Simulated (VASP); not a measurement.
The system is Nb2SiO.

```xyz
4
Lattice="3.7134 0.0000 0.0000 0.0000 3.7134 0.0000 0.0000 0.0000 3.9083" Properties=species:S:1:pos:R:3 pbc="T T T"
Nb    1.8567    0.0000    1.9541
Nb    0.0000    1.8567    1.9541
Si    1.8567    1.8567    0.0000
O     0.0000    0.0000    0.0000
```

The cell was generated, and may not be a known phase.

* Program: VASP 6.6.1
* Task: relaxation of cell and atoms
* Functional: PBE
* Potentials or basis: VASP PAW PBE potentials, release 64 (Nb_sv, Si, O)
* Cutoff: 600 eV
* k mesh: 4 × 4 × 4
* Occupations: gaussian, width 0.15 eV
* Spin: no spin polarisation

At the start: pressure 15.5 GPa; volume 13.47 Å³/atom.

Where does the relaxation end?

Over 11 steps the energy falls by 653.6 meV/atom and the volume is 13.83 Å³/atom (+2.7 %); space group P4/mmm (No. 123, to 0.1 Å) before and after.

Step by step:
| step | energy change (eV) | largest force (eV/Å) | pressure (GPa) | volume (Å³) |
| --- | --- | --- | --- | --- |
| 1 | 0.0000 | 0.0000 | 15.47 | 53.89 |
| 2 | -0.9183 | 0.0000 | -15.66 | 64.28 |
| 3 | -0.9201 | 0.0000 | -13.83 | 63.33 |
| 4 | -1.8633 | 0.0000 | -14.70 | 62.12 |
| 5 | -2.2185 | 0.0000 | -14.52 | 61.17 |
| 6 | -2.3655 | 0.0000 | -8.81 | 58.51 |
| 7 | -2.4060 | 0.0000 | -13.04 | 60.10 |
| 8 | -2.5704 | 0.0000 | 6.72 | 53.52 |
| 9 | -2.6098 | 0.0000 | -0.14 | 55.40 |
| 10 | -2.6135 | 0.0000 | -0.04 | 55.36 |
| 11 | -2.6144 | 0.0000 | 0.04 | 55.33 |

Final structure:
```
Nb Si O
1.0
     4.32707    0.00000    0.00000
     0.00000    4.32707    0.00000
     0.00000    0.00000    2.95522
Nb Si O
2 1 1
Cartesian
  2.1635 0.0000 1.4776
  0.0000 2.1635 1.4776
  2.1635 2.1635 0.0000
  0.0000 0.0000 0.0000
```

Caveat: the k points lie up to 0.53 Å⁻¹ apart in the final cell, too coarse for converged energies and pressures of a metal; a cell axis changed by over 15 % at a fixed basis, so the end point is rough.

Cost: the PBE cell relaxation behind this (4 atoms in its input) needed 3.9 min (wall time) on one MPI rank of Intel Xeon 8481C. The command was `mpirun -np 1 vasp_std > vasp.out`. The host was shared, so the time is rough.
